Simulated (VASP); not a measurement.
Here is a VASP 6.6.1 calculation.

Contents of INCAR:

```
SYSTEM = Be3Cd2O3
ALGO     = Normal         ! electronic algorithm
EDIFF    = 1E-6           ! SCF threshold, eV
ENCUT    = 700            ! plane-wave cutoff, eV
GGA      = PE             ! functional
GGA_COMPAT= .False.      
ISIF     = 2              ! what is computed and relaxed
ISMEAR   = 0              ! smearing method
LASPH    = .True.         ! aspherical terms in the spheres
LCHARG   = .True.         ! write CHGCAR
LELF     = .True.         ! ELF
LREAL    = .False.        ! projectors in reciprocal space
LVHAR    = .True.       
LWAVE    = .False.        ! write WAVECAR
NBANDS   = 42             ! bands
NELM     = 120            ! most SCF steps
PREC     = Accurate       ! precision mode
SIGMA    = 0.2            ! smearing width, eV
```

The input KPOINTS:

```
k-points
0
Gamma
  4 4 4
  0 0 0
```

File POSCAR:

```
Be3Cd2O3
1.0
    3.6831426826      2.1264634180      2.3754207586
   -3.6831426826      2.1264634180      2.3754207586
    0.0000000000     -4.2529268398      2.3754207551
Be Cd O
3 2 3
Direct
    0.5000000000      0.5000000000      0.0000000000
    0.0000000000      0.5000000000      0.5000000000
    0.5000000000      0.0000000000      0.5000000000
    0.2152498518      0.2152498518      0.2152498518
    0.7847501482      0.7847501482      0.7847501482
    0.0000000000      0.0000000000      0.5000000000
    0.5000000000      0.0000000000      0.0000000000
    0.0000000000      0.5000000000      0.0000000000
```

Potentials or basis: VASP PAW PBE potentials, release 64 (Be, Cd_sv_GW, O).

The run is started by

```console
$ cat potpaw_PBE.64/Be/POTCAR potpaw_PBE.64/Cd_sv_GW/POTCAR potpaw_PBE.64/O/POTCAR > POTCAR
$ mpirun -np 1 vasp_std > vasp.out
```

(1) What does it give for the largest force?

(2) Estimate the band gap on the k mesh.

(3) What does it give for the pressure?

Results:

(1) 0.010 eV/Å.

(2) zero (bands 32 and 33 overlap by 0.46 eV).

(3) 0.0 GPa.

Caveat: semilocal functionals underestimate gaps, and a narrow one can read as zero.

The PBE single point behind this (8 atoms in its input) took 2.3 min of wall time on one MPI rank of Intel Xeon Platinum 8259CL (Skylake/Cascade Lake). The host was shared with other jobs.
